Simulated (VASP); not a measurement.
# Mg32HO32 (a cell with a defect) in VASP: single point with PBE

Aim: the single point of Mg32HO32 (a cell with a defect) with PBE.

All numbers are computed with VASP 6.6.1; they aren't measurements. Logs are shortened: lines on timing, memory, paths and dates and some standing lists are left out, and cuts for length are marked.

## Step 1: The cell of the first run

The cell holds a defect, 65 atoms: a = 8.429 Å, b = 8.429 Å, c = 8.429 Å, α = 90.00°, β = 90.00°, γ = 90.00°.

## Step 2: Single point, PBE

Contents of INCAR:

```
PREC = Accurate
ENCUT = 520
EDIFF = 1E-7
ISMEAR = -1
SIGMA = 0.05
LREAL = Auto
LASPH = T
NELM = 60
ALGO = Normal
ISIF = 2
LWAVE = F
LCHARG = F
GGA = PE
NBANDS = 166
NELECT = 256.0
ISYM = 0
```

Contents of KPOINTS:

```
Automatic mesh
0
Gamma
  1 1 1
  0.25 0.25 0.25
```

Contents of POSCAR:

```
Mg32HO32
1.0
    8.4288080000      0.0000000000      0.0000000000
    0.0000000000      8.4288080000      0.0000000000
    0.0000000000      0.0000000000      8.4288080000
O Mg H
32 32 1
Direct
    0.2513150000      0.9997060000      0.9997580000
    0.2513230000      0.9948050000      0.4993740000
    0.2513280000      0.4993270000      0.9948760000
    0.2528810000      0.4980180000      0.4980700000
    0.7510420000      0.9996510000      0.9996970000
    0.7510120000      0.9996710000      0.4994020000
    0.7510160000      0.4993560000      0.9997210000
    0.7557400000      0.4993370000      0.4993780000
    0.0016600000      0.2497200000      0.9996790000
    0.0020700000      0.2484100000      0.4998200000
    0.0019250000      0.7487630000      0.9985050000
    0.0042760000      0.7463740000      0.4984700000
    0.5001680000      0.2504980000      0.0003050000
    0.4959330000      0.2547180000      0.5001170000
    0.5009780000      0.7490660000      0.9996400000
    0.5022700000      0.7486520000      0.4998090000
    0.0016590000      0.9996240000      0.2497700000
    0.0019230000      0.9984620000      0.7488050000
    0.0020710000      0.4997800000      0.2484500000
    0.0042680000      0.4984270000      0.7464360000
    0.5001630000      0.0002560000      0.2505480000
    0.5009730000      0.9995950000      0.7491040000
    0.4959660000      0.5000800000      0.2547260000
    0.5022840000      0.4997750000      0.7487070000
    0.2507170000      0.2549420000      0.2549880000
    0.2509030000      0.2483650000      0.7487060000
    0.2509020000      0.7486530000      0.2484190000
    0.2522460000      0.7463770000      0.7464300000
    0.7504620000      0.2505060000      0.2505520000
    0.7510760000      0.2497110000      0.7491090000
    0.7510860000      0.7490730000      0.2497550000
    0.7522190000      0.7487590000      0.7488010000
    0.0003850000      0.9992160000      0.9992660000
    0.9988480000      0.9966130000      0.4992730000
    0.9988640000      0.4992280000      0.9966710000
    0.9957720000      0.4975850000      0.4976350000
    0.5019610000      0.9999980000      0.0000430000
    0.5031180000      0.9986850000      0.4996540000
    0.5031220000      0.4996110000      0.9987510000
    0.5223460000      0.5060120000      0.5060380000
    0.2510890000      0.2476050000      0.9987260000
    0.2445880000      0.2279360000      0.5061940000
    0.2514510000      0.7517990000      0.9966850000
    0.2530940000      0.7548810000      0.4976440000
    0.7506960000      0.2487430000      0.0000450000
    0.7519530000      0.2476030000      0.4996490000
    0.7514760000      0.7502900000      0.9992560000
    0.7539980000      0.7517580000      0.4992800000
    0.2510850000      0.9986600000      0.2476450000
    0.2514500000      0.9966290000      0.7518610000
    0.2446160000      0.5061450000      0.2280340000
    0.2530980000      0.4975880000      0.7549380000
    0.7506970000      0.0000010000      0.2487900000
    0.7514720000      0.9992120000      0.7503330000
    0.7519600000      0.4996080000      0.2476390000
    0.7539960000      0.4992360000      0.7518070000
    0.0007040000      0.2492280000      0.2492730000
    0.0003030000      0.2481690000      0.7504180000
    0.0003030000      0.7503670000      0.2482030000
    0.0019560000      0.7486930000      0.7487450000
    0.5002340000      0.2504880000      0.2505300000
    0.5014920000      0.2491980000      0.7500400000
    0.5015070000      0.7500000000      0.2492230000
    0.5025440000      0.7503670000      0.7504170000
    0.3199660000      0.4296960000      0.4298300000
```

Potentials or basis: VASP PAW PBE potentials, release 64 (O, Mg, H).

Launch:

```console
$ cat potpaw_PBE.64/O/POTCAR potpaw_PBE.64/Mg/POTCAR potpaw_PBE.64/H/POTCAR > POTCAR
$ mpirun -np 1 vasp_std > vasp.out
```

OUTCAR:

```text
PREC = Accurate
   ENCUT = 520
   EDIFF = 1E-7
   ISMEAR = -1
   LREAL = Auto
   LASPH = T
   NELM = 60
   ISIF = 2
   GGA = PE
   NELECT = 256.0
   ISYM = 0

 ion  position               nearest neighbor table
   1  0.251  1.000  1.000-  49 2.09  41 2.09  50 2.09  43 2.09  37 2.11  33 2.12
   2  0.251  0.995  0.499-  42 1.97  44 2.02  49 2.12  38 2.12  34 2.13  50 2.13
   3  0.251  0.499  0.995-  51 1.97  52 2.02  41 2.12  39 2.12  35 2.13  43 2.13
   4  0.253  0.498  0.498-  65 0.99  44 2.17  52 2.17  36 2.17  40 2.27  51 2.28  42 2.28
   5  0.751  1.000  1.000-  37 2.10  45 2.10  53 2.10  33 2.10  47 2.10  54 2.10
   6  0.751  1.000  0.499-  34 2.09  38 2.09  48 2.09  46 2.09  53 2.11  54 2.12
   7  0.751  0.499  1.000-  35 2.09  39 2.09  55 2.09  56 2.09  45 2.11  47 2.12
   8  0.756  0.499  0.499-  40 1.97  36 2.02  46 2.12  55 2.12  48 2.13  56 2.13
   9  0.002  0.250  1.000-  58 2.10  41 2.10  35 2.10  57 2.10  33 2.11  45 2.12
  10  0.002  0.248  0.500-  42 2.05  36 2.10  46 2.11  57 2.11  58 2.11  34 2.12
[... 68 lines left out ...]
  56  0.754  0.499  0.752-   7 2.09  32 2.10  30 2.10  20 2.11  24 2.12   8 2.13  40 2.85  35 2.92
                            36 2.96  58 2.96  60 2.96  39 2.97  47 2.97  45 2.97  62 3.00  64 3.00
  57  0.001  0.249  0.249-   9 2.10  17 2.10  25 2.11  29 2.11  10 2.11  19 2.11  36 2.96  55 2.97
                            46 2.97  53 2.98  45 2.98  33 2.98  41 2.99  49 2.99  42 2.99  51 2.99
  58  0.000  0.248  0.750-  30 2.10   9 2.10  18 2.10  20 2.11  10 2.11  26 2.11  42 2.92  35 2.96
                            56 2.96  54 2.97  33 2.97  41 2.97  46 2.97  45 2.98  36 2.99  52 2.99
  59  0.000  0.750  0.248-  31 2.10  17 2.10  11 2.10  12 2.11  19 2.11  27 2.11  51 2.92  34 2.96
                            48 2.96  47 2.97  33 2.97  49 2.97  55 2.97  53 2.98  36 2.99  44 2.99
  60  0.002  0.749  0.749-  32 2.10  11 2.11  18 2.11  20 2.11  12 2.11  28 2.11  35 2.96  34 2.96
                            56 2.96  48 2.96  50 2.96  43 2.96  47 2.99  54 2.99  33 2.99  36 2.99
  61  0.500  0.250  0.251-  25 2.10  14 2.10  23 2.10  13 2.11  29 2.11  21 2.11  46 2.99  55 2.99
                            39 2.99  38 2.99  45 2.99  53 2.99  41 2.99  37 2.99  49 2.99  40 3.05
  62  0.501  0.249  0.750-  30 2.10  22 2.10  14 2.11  13 2.11  24 2.11  26 2.11  52 2.96  41 2.97
                            39 2.97  37 2.98  45 2.98  54 2.98  46 2.99  38 2.99  42 2.99  40 2.99
  63  0.502  0.750  0.249-  31 2.10  15 2.10  23 2.11  21 2.11  16 2.11  27 2.11  44 2.96  49 2.97
                            38 2.97  37 2.98  53 2.98  47 2.98  55 2.99  39 2.99  51 2.99  40 2.99
  64  0.503  0.750  0.750-  15 2.10  22 2.10  32 2.10  28 2.11  24 2.11  16 2.11  40 2.92  50 2.96
                            43 2.96  47 2.97  54 2.97  38 2.97  39 2.97  37 2.98  44 2.99  52 2.99
  65  0.320  0.430  0.430-   4 0.99  42 1.93  51 1.93  40 1.93

IMPORTANT INFORMATION: All symmetrisations will be switched off!
NOSYMM: (Re-)initialisation of all symmetry stuff for point group C_1.

----------------------------------------------------------------------------------------

                                     Primitive cell

  volume of cell :     598.8230

  direct lattice vectors                    reciprocal lattice vectors
     8.428808000  0.000000000  0.000000000     0.118640738  0.000000000  0.000000000
     0.000000000  8.428808000  0.000000000     0.000000000  0.118640738  0.000000000
     0.000000000  0.000000000  8.428808000     0.000000000  0.000000000  0.118640738

  length of vectors
     8.428808000  8.428808000  8.428808000     0.118640738  0.118640738  0.118640738

  position of ions in fractional coordinates (direct lattice)
     0.251315000  0.999706000  0.999758000
     0.251323000  0.994805000  0.499374000
     0.251328000  0.499327000  0.994876000
     0.252881000  0.498018000  0.498070000
     0.751042000  0.999651000  0.999697000
     0.751012000  0.999671000  0.499402000
[... 57 lines left out ...]
     0.502544000  0.750367000  0.750417000
     0.319966000  0.429696000  0.429830000

  ion indices of the primitive-cell ions
   primitive index   ion index
                 1           1
                 2           2
                 3           3
                 4           4
                 5           5
                 6           6
[... 57 lines left out ...]
                64          64
                65          65

----------------------------------------------------------------------------------------

 KPOINTS: Automatic mesh

Automatic generation of k-mesh.
 Grid dimensions read from file:
 generate k-points for:    1    1    1

 Generating k-lattice:

  Cartesian coordinates                     Fractional coordinates (reciprocal lattice)
     0.118640738  0.000000000  0.000000000     1.000000000  0.000000000  0.000000000
     0.000000000  0.118640738  0.000000000     0.000000000  1.000000000  0.000000000
     0.000000000  0.000000000  0.118640738     0.000000000  0.000000000  1.000000000

  Length of vectors
     0.118640738  0.118640738  0.118640738

  Shift w.r.t. Gamma in fractional coordinates (k-lattice)
     0.250000000  0.250000000  0.250000000

 Subroutine IBZKPT returns following result:
 ===========================================

 Found      4 irreducible k-points:

 Following reciprocal coordinates:
            Coordinates               Weight
  0.250000  0.250000  0.250000      2.000000
 -0.250000  0.250000  0.250000      2.000000
 -0.250000 -0.250000  0.250000      2.000000
  0.250000 -0.250000  0.250000      2.000000
   k-points           NKPTS =      4   k-points in BZ     NKDIM =      4   number of bands    NBANDS=    166
   number of dos      NEDOS =    301   number of ions     NIONS =     65
   total plane-waves  NPLWV = 262144
   dimension x,y,z NGX =    64 NGY =   64 NGZ =   64
   dimension x,y,z NGXF=   128 NGYF=  128 NGZF=  128
   ions per type =              32  32   1
   NGX,Y,Z   is equivalent  to a cutoff of  12.62, 12.62, 12.62 a.u.
   NGXF,Y,Z  is equivalent  to a cutoff of  25.25, 25.25, 25.25 a.u.
 SYSTEM =  unknown system
   PREC   = accura    normal or accurate (medium, high low for compatibility)
   ISTART =      0    job   : 0-new  1-cont  2-samecut
   ICHARG =      2    charge: 1-file 2-atom 10-const
   ISPIN  =      1    spin polarized calculation?
   LNONCOLLINEAR =      F non collinear calculations
   LSORBIT =      F    spin-orbit coupling
   LASPH  =      T    aspherical Exc in radial PAW
   ENCUT  =  520.0 eV  38.22 Ry    6.18 a.u.  15.67 15.67 15.67*2*pi/ulx,y,z
   NELM   =     60;   NELMIN=  2; NELMDL= -5     # of ELM steps
   EDIFF  = 0.1E-06   stopping-criterion for ELM
   LREAL  =      T    real-space projection
   EDIFFG = 0.1E-05   stopping-criterion for IOM
   NSW    =      0    number of steps for IOM
   IBRION =     -1    ionic relax: 0-MD 1-quasi-New 2-CG
   NFREE  =      0    steps in history (QN), initial steepest desc. (CG)
   ISIF   =      2    stress and relaxation
   ISYM   =      0    0-nonsym 1-usesym 2-fastsym
   POTIM  = 0.5000    time-step for ionic-motion
   TEBEG  =    0.0;   TEEND  =   0.0 temperature during run
   PSTRESS=    0.0 pullay stress
   NELECT =     256.0000    total number of electrons
   NUPDOWN=      -1.0000    fix difference up-down
   EMIN   =  10.00;   EMAX   =-10.00  energy-range for DOS
   EFERMI =   0.00;   METHOD = LEGACY
   ISMEAR =    -1;   SIGMA  =   0.05  broadening in eV -4-tet -1-fermi 0-gaus
   EFERMI_NEDOS =   21; number of points for ismear=-14 and -15
   IALGO  =     38    algorithm
   IMIX   =      4    mixing-type and parameters
     AMIX     =   0.40;   BMIX     =  1.00
     AMIX_MAG =   1.60;   BMIX_MAG =  1.00
  volume/ion in A,a.u.               =       9.21        62.17
  Fermi-wavevector in a.u.,A,eV,Ry     =   1.233262  2.330527 20.693577  1.520935
  Thomas-Fermi vector in A             =   2.367999
   LORBIT       =      0    0 simple, 1 ext, 2 COOP (PROOUT), +10 PAW based schemes
   GGA     = PE    functional components
   LHFCALC =     F    Hartree Fock is set to
   AEXX    =    0.0000 exact exchange contribution
   IVDW    =     0    specifies the selected vdW correction
   LEPSILON=     F    determine dielectric tensor
   LRPA    =     F    only Hartree local field effects (RPA)
 non-spin polarized calculation
  energy-cutoff  :      520.00
  volume of cell :      598.82
 maximum number of plane-waves:     16125
 NGX is ok and might be reduce to    64

 number of electron     255.9999965 magnetization

 Free energy of the ion-electron system (eV)
  ---------------------------------------------------
  ext. energy  EPLUGINS =         0.00000000
  ---------------------------------------------------
  free energy    TOTEN  =      -388.03448966 eV

  energy without entropy =     -388.03448966  energy(sigma->0) =     -388.03448966

 E-fermi :   4.3556     XC(G=0): -11.0647

 val. band max:        3.1058751738   @ k =   0.2500   0.2500   0.2500
 cond. band min:       8.6785044817   @ k =  -0.2500  -0.2500   0.2500
 fundamental gap:      5.5726293079
 Fermi energy:         4.3556403522

 k-point     1 :       0.2500    0.2500    0.2500
  band No.  band energies     occupation
      1     -16.5896      2.00000
      2     -13.8276      2.00000
      3     -13.5150      2.00000
      4     -13.5090      2.00000
      5     -13.3956      2.00000
      6     -13.1980      2.00000
[... 561 lines left out ...]
    139      11.7891      0.00000
    140      12.0345      0.00000
 [bands above 140 left out]

------------------------ aborting loop because EDIFF is reached ----------------------------------------

  FORCE on cell =-STRESS in cart. coord.  units (eV):
  Direction    XX          YY          ZZ          XY          YZ          ZX
  --------------------------------------------------------------------------------------
  -------------------------------------------------------------------------------------
  Total       10.4141343     10.4761169     10.4692138      1.8828220     -1.9431913      1.8740828
  in kB       27.8634746     28.0293119     28.0108422      5.0375732     -5.1990938      5.0141909
  external PRESSURE =      27.9678762 kB  Pullay stress =       0.0000000 kB

 VOLUME and BASIS-vectors are now :
 -----------------------------------------------------------------------------
  energy-cutoff  :      520.00
  volume of cell :      598.82
      direct lattice vectors                 reciprocal lattice vectors
     8.428808000  0.000000000  0.000000000     0.118640738  0.000000000  0.000000000
     0.000000000  8.428808000  0.000000000     0.000000000  0.118640738  0.000000000
     0.000000000  0.000000000  8.428808000     0.000000000  0.000000000  0.118640738

 POSITION                                       TOTAL-FORCE (eV/Angst)
 -----------------------------------------------------------------------------------
      2.11829      8.42633      8.42677         0.002330     -0.000106     -0.000088
      2.11835      8.38502      4.20913         0.001870     -0.006244     -0.000038
      2.11840      4.20873      8.38562         0.001671     -0.001351     -0.006918
      2.13149      4.19770      4.19814         0.015548     -0.033246     -0.032884
      6.33039      8.42587      8.42625         0.005974     -0.003151     -0.003377
      6.33014      8.42603      4.20936         0.003024      0.000178      0.000775
[... 57 lines left out ...]
      4.23585      6.32470      6.32512        -0.003108      0.001301      0.000863
      2.69693      3.62183      3.62295        -0.051332      0.067585      0.067337
 -----------------------------------------------------------------------------------
    total drift:                                0.047220     -0.027844     -0.023846

  FREE ENERGIE OF THE ION-ELECTRON SYSTEM (eV)
  ---------------------------------------------------
  free  energy   TOTEN  =      -388.0344896629 eV

  energy  without entropy=     -388.0344896628  energy(sigma->0) =     -388.03448966
```

Wall time 17 min (1 thread of Intel Xeon Platinum 8259CL at 2.50GHz (Skylake/Cascade Lake), shared host); peak memory 0.71 GiB.

What came out:

| Quantity | Value |
| --- | --- |
| Free energy | -388.0345 eV |
| Largest force | 0.108 eV/Å |

Forces in eV/Å, atoms in the order of the input:
```
O    0.002  0.000  0.000
O    0.002 -0.006  0.000
O    0.002 -0.001 -0.007
O    0.016 -0.033 -0.033
O    0.006 -0.003 -0.003
O    0.003  0.000  0.001
O    0.004  0.001  0.000
O    0.006 -0.002 -0.002
O    0.007 -0.003 -0.002
O    0.002  0.004  0.001
O    0.001 -0.002 -0.003
O    0.003 -0.005  0.002
O   -0.001  0.007  0.006
O    0.014 -0.019  0.003
O    0.004 -0.007 -0.003
O   -0.005 -0.003  0.001
O    0.007 -0.001 -0.003
O    0.001 -0.004 -0.001
O    0.002  0.000  0.005
O    0.004  0.001 -0.006
O    0.000  0.006  0.007
O    0.004 -0.003 -0.006
O    0.013  0.003 -0.018
O   -0.006  0.000 -0.003
O   -0.009 -0.023 -0.023
O    0.002  0.006 -0.007
O    0.003 -0.006  0.005
O   -0.002 -0.005 -0.004
O   -0.001  0.007  0.008
O    0.006 -0.003 -0.007
O    0.005 -0.007 -0.004
O    0.002 -0.001 -0.001
Mg  -0.001  0.003  0.002
Mg   0.004  0.007  0.000
Mg   0.004  0.000  0.007
Mg  -0.006  0.003  0.002
Mg  -0.001  0.002  0.002
Mg  -0.008  0.005 -0.002
Mg  -0.007 -0.001  0.004
Mg   0.005 -0.008 -0.008
Mg   0.000  0.005  0.006
Mg   0.012 -0.002 -0.004
Mg  -0.001 -0.003  0.004
Mg  -0.002  0.005 -0.001
Mg  -0.002  0.000  0.001
Mg  -0.005  0.006  0.000
Mg  -0.004  0.001  0.003
Mg  -0.007 -0.004  0.000
Mg   0.000  0.007  0.006
Mg  -0.001  0.004 -0.003
Mg   0.011 -0.004 -0.004
Mg  -0.002  0.000  0.005
Mg  -0.002  0.002 -0.001
Mg  -0.004  0.003  0.001
Mg  -0.005  0.000  0.006
Mg  -0.007 -0.001 -0.004
Mg  -0.007 -0.003 -0.003
Mg  -0.004 -0.001  0.003
Mg  -0.003  0.003  0.000
Mg  -0.006  0.006  0.005
Mg   0.007 -0.006 -0.006
Mg   0.001 -0.001  0.007
Mg   0.000  0.007  0.000
Mg  -0.003  0.001  0.001
H   -0.051  0.068  0.067
```

Levels at points of the mesh, in eV from the Fermi level:
| k point | band 126 | band 127 | band 128 | band 129 | band 130 | band 131 |
| --- | --- | --- | --- | --- | --- | --- |
| (0.25, 0.25, 0.25) | -1.54 | -1.27 | -1.25 | 4.32 | 5.52 | 6.06 |

Caveat: the cell carries a net charge on a neutralising background, which shifts energy and pressure; the cell is charged against a uniform background, so pressure and absolute levels hang on convention.
